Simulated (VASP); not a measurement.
# BaTiO3 (Pm-3m) in VASP: notebook, part 2 of 2

VASP 6.6.1. Earlier steps stand in the parts before.

## (4) Single point, LDA

This run uses another cell than the first one, of 12.99 Å³/atom.

INCAR reads:

```
ALGO = Normal
EDIFF = 1E-6
ENCUT = 600
GGA_COMPAT = False
ISIF = 2
ISMEAR = 0
LASPH = True
LCHARG = True
LELF = True
LREAL = False
LVHAR = True
LWAVE = False
NBANDS = 28
NELM = 120
PREC = Accurate
SIGMA = 0.05
```

KPOINTS reads:

```
k-points
0
Gamma
  4 4 4
```

POSCAR reads:

```
BaTiO3
1.0
    4.0200000000      0.0000000000      0.0000000000
    0.0000000000      4.0200000000      0.0000000000
    0.0000000000      0.0000000000      4.0200000000
Ba Ti O
1 1 3
Direct
    0.0000000000      0.0000000000      0.0000000000
    0.5000000000      0.5000000000      0.5000000000
    0.5000000000      0.5000000000      0.0000000000
    0.5000000000      0.0000000000      0.5000000000
    0.0000000000      0.5000000000      0.5000000000
```

Potentials or basis: VASP PAW LDA potentials, release 64 (Ba_sv, Ti_sv, O).

On the command line:

```console
cat potpaw_LDA.64/Ba_sv/POTCAR potpaw_LDA.64/Ti_sv/POTCAR potpaw_LDA.64/O/POTCAR > POTCAR
mpirun -np 1 vasp_std > vasp.out
```

OUTCAR:

```text
EDIFF = 1E-6
   ENCUT = 600
   ISIF = 2
   ISMEAR = 0
   LASPH = True
   LREAL = False
   NELM = 120
   PREC = Accurate

 ion  position               nearest neighbor table
   1  0.000  0.000  0.000-   3 2.84   4 2.84   5 2.84   4 2.84   5 2.84   3 2.84   5 2.84   5 2.84
                             3 2.84   4 2.84   4 2.84   3 2.84   2 3.48   2 3.48   2 3.48   2 3.48
   2  0.500  0.500  0.500-   3 2.01   4 2.01   5 2.01   3 2.01   4 2.01   5 2.01   1 3.48   1 3.48
                             1 3.48   1 3.48   1 3.48   1 3.48   1 3.48   1 3.48
   3  0.500  0.500  0.000-   2 2.01   2 2.01   1 2.84   1 2.84   1 2.84   1 2.84
   4  0.500  0.000  0.500-   2 2.01   2 2.01   1 2.84   1 2.84   1 2.84   1 2.84
   5  0.000  0.500  0.500-   2 2.01   2 2.01   1 2.84   1 2.84   1 2.84   1 2.84

  LATTYP: Found a simple cubic cell.
 ALAT       =     4.0200000000

  Lattice vectors:

 A1 = (   4.0200000000,   0.0000000000,   0.0000000000)
 A2 = (   0.0000000000,   4.0200000000,   0.0000000000)
 A3 = (   0.0000000000,   0.0000000000,   4.0200000000)

Analysis of symmetry for initial positions (statically):
=====================================================================
 Subroutine PRICEL returns:
 Original cell was already a primitive cell.

 Routine SETGRP: Setting up the symmetry group for a
 simple cubic supercell.

 Subroutine GETGRP returns: Found 48 space group operations
 (whereof 48 operations were pure point group operations)
 out of a pool of 48 trial point group operations.

The static configuration has the point symmetry O_h .

Analysis of symmetry for dynamics (positions and initial velocities):
=====================================================================
 Subroutine PRICEL returns:
 Original cell was already a primitive cell.

 Routine SETGRP: Setting up the symmetry group for a
 simple cubic supercell.

 Subroutine GETGRP returns: Found 48 space group operations
 (whereof 48 operations were pure point group operations)
 out of a pool of 48 trial point group operations.

The dynamic configuration has the point symmetry O_h .

 Subroutine INISYM returns: Found 48 space group operations
 (whereof 48 operations are pure point group operations),
 and found     1 'primitive' translations

----------------------------------------------------------------------------------------

                                     Primitive cell

  volume of cell :      64.9648

  direct lattice vectors                    reciprocal lattice vectors
     4.020000000  0.000000000  0.000000000     0.248756219  0.000000000  0.000000000
     0.000000000  4.020000000  0.000000000     0.000000000  0.248756219  0.000000000
     0.000000000  0.000000000  4.020000000     0.000000000  0.000000000  0.248756219

  length of vectors
     4.020000000  4.020000000  4.020000000     0.248756219  0.248756219  0.248756219

  position of ions in fractional coordinates (direct lattice)
     0.000000000  0.000000000  0.000000000
     0.500000000  0.500000000  0.500000000
     0.500000000  0.500000000  0.000000000
     0.500000000  0.000000000  0.500000000
     0.000000000  0.500000000  0.500000000

  ion indices of the primitive-cell ions
   primitive index   ion index
[... 31 lines left out ...]

 Following reciprocal coordinates:
            Coordinates               Weight
  0.000000  0.000000  0.000000      1.000000
  0.250000  0.000000  0.000000      6.000000
  0.500000  0.000000  0.000000      3.000000
  0.250000  0.250000  0.000000     12.000000
  0.500000  0.250000  0.000000     12.000000
  0.500000  0.500000  0.000000      3.000000
  0.250000  0.250000  0.250000      8.000000
  0.500000  0.250000  0.250000     12.000000
  0.500000  0.500000  0.250000      6.000000
  0.500000  0.500000  0.500000      1.000000
   k-points           NKPTS =     10   k-points in BZ     NKDIM =     10   number of bands    NBANDS=     28
   number of dos      NEDOS =    301   number of ions     NIONS =      5
   total plane-waves  NPLWV =  32768
   dimension x,y,z NGX =    32 NGY =   32 NGZ =   32
   dimension x,y,z NGXF=    64 NGYF=   64 NGZF=   64
   ions per type =               1   1   3
   NGX,Y,Z   is equivalent  to a cutoff of  13.23, 13.23, 13.23 a.u.
   NGXF,Y,Z  is equivalent  to a cutoff of  26.47, 26.47, 26.47 a.u.
 SYSTEM =  unknown system
   PREC   = accura    normal or accurate (medium, high low for compatibility)
   ISTART =      0    job   : 0-new  1-cont  2-samecut
   ICHARG =      2    charge: 1-file 2-atom 10-const
   ISPIN  =      1    spin polarized calculation?
   LNONCOLLINEAR =      F non collinear calculations
   LSORBIT =      F    spin-orbit coupling
   LASPH  =      T    aspherical Exc in radial PAW
   ENCUT  =  600.0 eV  44.10 Ry    6.64 a.u.   8.03  8.03  8.03*2*pi/ulx,y,z
   NELM   =    120;   NELMIN=  2; NELMDL= -5     # of ELM steps
   EDIFF  = 0.1E-05   stopping-criterion for ELM
   LREAL  =      F    real-space projection
   EDIFFG = 0.1E-04   stopping-criterion for IOM
   NSW    =      0    number of steps for IOM
   IBRION =     -1    ionic relax: 0-MD 1-quasi-New 2-CG
   NFREE  =      0    steps in history (QN), initial steepest desc. (CG)
   ISIF   =      2    stress and relaxation
   ISYM   =      2    0-nonsym 1-usesym 2-fastsym
   POTIM  = 0.5000    time-step for ionic-motion
   TEBEG  =    0.0;   TEEND  =   0.0 temperature during run
   PSTRESS=    0.0 pullay stress
   NELECT =      40.0000    total number of electrons
   NUPDOWN=      -1.0000    fix difference up-down
   EMIN   =  10.00;   EMAX   =-10.00  energy-range for DOS
   EFERMI =   0.00;   METHOD = LEGACY
   ISMEAR =     0;   SIGMA  =   0.05  broadening in eV -4-tet -1-fermi 0-gaus
   EFERMI_NEDOS =   21; number of points for ismear=-14 and -15
   IALGO  =     38    algorithm
   IMIX   =      4    mixing-type and parameters
     AMIX     =   0.40;   BMIX     =  1.00
     AMIX_MAG =   1.60;   BMIX_MAG =  1.00
  volume/ion in A,a.u.               =      12.99        87.68
  Fermi-wavevector in a.u.,A,eV,Ry     =   1.392736  2.631889 26.391402  1.939713
  Thomas-Fermi vector in A             =   2.516450
   LORBIT       =      0    0 simple, 1 ext, 2 COOP (PROOUT), +10 PAW based schemes
   GGA     = CA    functional components
   LHFCALC =     F    Hartree Fock is set to
   AEXX    =    0.0000 exact exchange contribution
   IVDW    =     0    specifies the selected vdW correction
   LEPSILON=     F    determine dielectric tensor
   LRPA    =     F    only Hartree local field effects (RPA)
 non-spin polarized calculation
 Gauss-broadening in eV      SIGMA  =   0.05
  energy-cutoff  :      600.00
  volume of cell :       64.96
 maximum number of plane-waves:      2178
   NGX = 17   NGY = 17   NGZ = 17

 number of electron      40.0000006 magnetization

 Free energy of the ion-electron system (eV)
  ---------------------------------------------------
  ext. energy  EPLUGINS =         0.00000000
  ---------------------------------------------------
  free energy    TOTEN  =       -44.05357056 eV

  energy without entropy =      -44.05357056  energy(sigma->0) =      -44.05357056

 E-fermi :   3.7558     XC(G=0): -11.6706

 val. band max:        3.4237080169   @ k =   0.5000   0.5000   0.5000
 cond. band min:       5.0385269266   @ k =   0.0000   0.0000   0.0000
 fundamental gap:      1.6148189097
 Fermi energy:         3.7558324580

 k-point     1 :       0.0000    0.0000    0.0000
  band No.  band energies     occupation
      1     -52.5406      2.00000
      2     -29.1467      2.00000
      3     -29.1467      2.00000
      4     -29.1467      2.00000
      5     -21.2636      2.00000
      6     -13.1277      2.00000
[... 299 lines left out ...]
     27      10.9662      0.00000
     28      10.9662      0.00000

------------------------ aborting loop because EDIFF is reached ----------------------------------------

  FORCE on cell =-STRESS in cart. coord.  units (eV):
  Direction    XX          YY          ZZ          XY          YZ          ZX
  --------------------------------------------------------------------------------------
  -------------------------------------------------------------------------------------
  Total       -3.6704095     -3.6704095     -3.6704095      0.0000000      0.0000000     -0.0000000
  in kB      -90.5205009    -90.5205009    -90.5205009      0.0000000      0.0000000     -0.0000000
  external PRESSURE =     -90.5205009 kB  Pullay stress =       0.0000000 kB

 VOLUME and BASIS-vectors are now :
 -----------------------------------------------------------------------------
  energy-cutoff  :      600.00
  volume of cell :       64.96
      direct lattice vectors                 reciprocal lattice vectors
     4.020000000  0.000000000  0.000000000     0.248756219  0.000000000  0.000000000
     0.000000000  4.020000000  0.000000000     0.000000000  0.248756219  0.000000000
     0.000000000  0.000000000  4.020000000     0.000000000  0.000000000  0.248756219

 POSITION                                       TOTAL-FORCE (eV/Angst)
 -----------------------------------------------------------------------------------
      0.00000      0.00000      0.00000         0.000000      0.000000      0.000000
      2.01000      2.01000      2.01000         0.000000      0.000000      0.000000
      2.01000      2.01000      0.00000         0.000000      0.000000      0.000000
      2.01000      0.00000      2.01000         0.000000      0.000000      0.000000
      0.00000      2.01000      2.01000         0.000000      0.000000      0.000000
 -----------------------------------------------------------------------------------
    total drift:                                0.000000     -0.000000     -0.000000

  FREE ENERGIE OF THE ION-ELECTRON SYSTEM (eV)
  ---------------------------------------------------
  free  energy   TOTEN  =       -44.0535705551 eV

  energy  without entropy=      -44.0535705551  energy(sigma->0) =      -44.05357056
```

OSZICAR:

```text
N       E                     dE             d eps       ncg     rms          rms(c)
DAV:   1     0.461278454305E+03    0.46128E+03   -0.22881E+04   560   0.171E+03
DAV:   2    -0.567877284001E+01   -0.46696E+03   -0.44345E+03   644   0.453E+02
DAV:   3    -0.524863114956E+02   -0.46808E+02   -0.46382E+02   776   0.139E+02
DAV:   4    -0.547673575879E+02   -0.22810E+01   -0.22762E+01   856   0.261E+01
DAV:   5    -0.548406617719E+02   -0.73304E-01   -0.73283E-01   720   0.357E+00    0.222E+01
DAV:   6    -0.446040522703E+02    0.10237E+02   -0.58650E+01   756   0.643E+01    0.102E+01
DAV:   7    -0.442735329928E+02    0.33052E+00   -0.98371E+00   708   0.227E+01    0.629E+00
DAV:   8    -0.440608786194E+02    0.21265E+00   -0.99156E-01   676   0.847E+00    0.275E+00
DAV:   9    -0.440870268348E+02   -0.26148E-01   -0.23935E-01   748   0.337E+00    0.156E+00
DAV:  10    -0.440563680001E+02    0.30659E-01   -0.19107E-01   612   0.446E+00    0.412E-01
DAV:  11    -0.440536180157E+02    0.27500E-02   -0.12563E-02   688   0.963E-01    0.819E-02
DAV:  12    -0.440538172819E+02   -0.19927E-03   -0.11324E-03   752   0.268E-01    0.145E-01
DAV:  13    -0.440535687902E+02    0.24849E-03   -0.77100E-04   708   0.269E-01    0.123E-02
DAV:  14    -0.440535733685E+02   -0.45783E-05   -0.36142E-05   672   0.522E-02    0.142E-02
DAV:  15    -0.440535713788E+02    0.19897E-05   -0.44791E-06   660   0.202E-02    0.776E-03
DAV:  16    -0.440535705551E+02    0.82373E-06   -0.23281E-06   496   0.142E-02
   1 F= -.44053571E+02 E0= -.44053571E+02  d E =-.910144E-22
```

Wall time 30 s (1 thread of Intel Xeon (Emerald Rapids), shared host); peak memory 0.17 GiB.

What came out:

```
Free energy            : -44.0536 eV
Pressure               : -9.1 GPa
Band gap on the k mesh : 1.61 eV (least direct gap 1.77 eV)
```

Caveat: the cell stands under tension; spin-orbit coupling is left out, which moves the levels of the heavy elements. A k mesh can miss the band edges.

## (5) Overview

```tsv
cell	k mesh	smearing	gap on the mesh (eV)	pressure (GPa)
a = 3.935 Å, 5 atoms	8 × 8 × 8	gaussian 0.02 eV	1.75	2.3
a = 3.895 Å, 5 atoms	4 × 4 × 4	gaussian 0.05 eV	1.78	9.2
a = 4.020 Å, 5 atoms	4 × 4 × 4	gaussian 0.05 eV	1.61	-9.1
```

Alike in all rows: task single point; level LDA; potentials or basis VASP PAW LDA potentials, release 64 (Ba_sv, Ti_sv, O); no spin polarisation; cutoff (eV) 600.

Caveats: spin-orbit coupling is left out, which moves the levels of the heavy elements; the cell stands under pressure (at least some runs); the cell stands under tension (at least some runs).

Total energies depend on the potentials used, so only differences within one code and one set of settings carry meaning.
